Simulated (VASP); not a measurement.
Set up this calculation in VASP 6.6.1, as the native input.

| Property | Result |
| --- | --- |
| Task | single point |
| Functional | PBE |
| Dispersion | D3(BJ) |
| Potentials or basis | VASP PAW PBE potentials, release 64 (Ga_d, P, H) |
| Cutoff | 400 eV |
| k mesh | 9 × 9 × 1 |
| Occupations | gaussian, width 0.02 eV |
| Spin | no spin polarisation |
| Dipole correction | yes |
| Further INCAR settings | ALGO = Normal; EDIFF = 1e-06; NBANDS = 18; NELMDL = -8 |

The structure of GaPH2 lies in POSCAR:

```
GaPH2
1.0
    3.8000000000      0.0000000000      0.0000000000
   -1.9000000000      3.2908965344      0.0000000000
    0.0000000000      0.0000000000     32.0000000000
Ga P H
1 1 2
Direct
    0.3333333333      0.6666666667      0.5120813133
    0.6666666667      0.3333333333      0.4882631852
    0.3333333333      0.6666666667      0.5594608616
    0.6666666667      0.3333333333      0.4449921116
```

The input as run:

INCAR

```
SYSTEM = GaPH2
ALGO = Normal ; DIPOL = 0.5 0.5 0.501
EDIFF = 1E-6 ; ENCUT = 400
GGA = PE ; GGA_COMPAT = .FALSE.
IDIPOL = 3 ; ISIF = 2
ISMEAR = 0 ; IVDW = 12
LASPH = .TRUE. ; LCHARG = .FALSE.
LDIPOL = .TRUE. ; LREAL = .FALSE.
LWAVE = .FALSE. ; NBANDS = 18
NELM = 120 ; NELMDL = -8
PREC = Accurate ; SIGMA = 0.02
```

KPOINTS

```
k-points
0
G
  9 9 1
  0 0 0
```

Potentials or basis: VASP PAW PBE potentials, release 64 (Ga_d, P, H).

The run is started by

```console
$ cat potpaw_PBE.64/Ga_d/POTCAR potpaw_PBE.64/P/POTCAR potpaw_PBE.64/H/POTCAR > POTCAR
$ mpirun -np 1 vasp_std > vasp.out
```

Results of the run:

- Largest force: 0.797 eV/Å
- Band gap on the k mesh: 2.68 eV
- Dispersion energy per atom: -0.095 eV

Run time: 2.3 min on 1 thread of Intel Xeon 8481C (shared host), peak memory 0.44 GiB.
